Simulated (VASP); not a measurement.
Wanted: the native input for a VASP 6.6.1 run.

```
Task                   : single point
Functional             : r2SCAN
Potentials or basis    : VASP PAW PBE potentials, release 64 (Ga_d, As)
Cutoff                 : 550 eV
k mesh                 : 9 × 9 × 9
Occupations            : gaussian, width 0.02 eV
Spin                   : no spin polarisation
Dipole correction      : no
Further INCAR settings : ALGO = Normal; EDIFF = 1e-06; NBANDS = 16
```

GaAs (scan):

```
Ga As
1.0
     0.04533    2.83604    2.83604
     2.83604    0.04533    2.83604
     2.83604    2.83604    0.04533
Ga As
1 1
Direct
  0.00107 0.00107 0.00107
  0.24893 0.24893 0.24893
```

This cell differs from its parent crystal: strained cell.

The input as run:

POSCAR

```
GaAs
1.0
    0.0453312491      2.8360362732      2.8360362732
    2.8360362732      0.0453312491      2.8360362732
    2.8360362732      2.8360362732      0.0453312491
Ga As
1 1
Direct
    0.0010721500      0.0010721500      0.0010721500
    0.2489278500      0.2489278500      0.2489278500
```

INCAR.step1

```
PREC     = Accurate       # precision mode
ENCUT    = 550            # plane-wave cutoff, eV
ISMEAR   = 0              # smearing method
SIGMA    = 0.02           # smearing width, eV
LREAL    = False          # projectors in reciprocal space
LASPH    = True           # aspherical terms in the spheres
NELM     = 120            # most SCF steps
NBANDS   = 16             # bands
GGA      = PE             # functional
ALGO     = Normal         # electronic algorithm
EDIFF    = 1E-5           # SCF threshold, eV
LWAVE    = True           # write WAVECAR
LCHARG   = False          # write CHGCAR
GGA_COMPAT= False
```

INCAR.step2

```
PREC     = Accurate       # precision mode
ENCUT    = 550            # plane-wave cutoff, eV
EDIFF    = 1E-6           # SCF threshold, eV
ISMEAR   = 0              # smearing method
SIGMA    = 0.02           # smearing width, eV
LREAL    = False          # projectors in reciprocal space
LASPH    = True           # aspherical terms in the spheres
NELM     = 120            # most SCF steps
ALGO     = Normal         # electronic algorithm
ISIF     = 2              # what is computed and relaxed
LWAVE    = False          # write WAVECAR
LCHARG   = False          # write CHGCAR
METAGGA  = R2SCAN         # meta-GGA
LMIXTAU  = True         
NBANDS   = 16             # bands
ISTART   = 1            
GGA_COMPAT= False
```

KPOINTS

```
Automatic mesh
0
Gamma
  9 9 9
```

Potentials or basis: VASP PAW PBE potentials, release 64 (Ga_d, As).

The run is started by

```console
$ cat potpaw_PBE.64/Ga_d/POTCAR potpaw_PBE.64/As/POTCAR > POTCAR
$ cp INCAR.step1 INCAR
$ mpirun -np 1 vasp_std > vasp.out
$ cp INCAR.step2 INCAR
$ mpirun -np 1 vasp_std > vasp.out
```

Results of the run:

* Pressure: 1.7 GPa
* Band gap on the k mesh: 1.02 eV, direct

Caveat: the cell differs from its parent crystal (strained cell); the PAW data sets were made with another functional, which shifts forces and pressure a little.

It took 5.6 min on 1 thread of AMD EPYC 7R13, with other jobs on the host, peak memory 0.2 GiB.
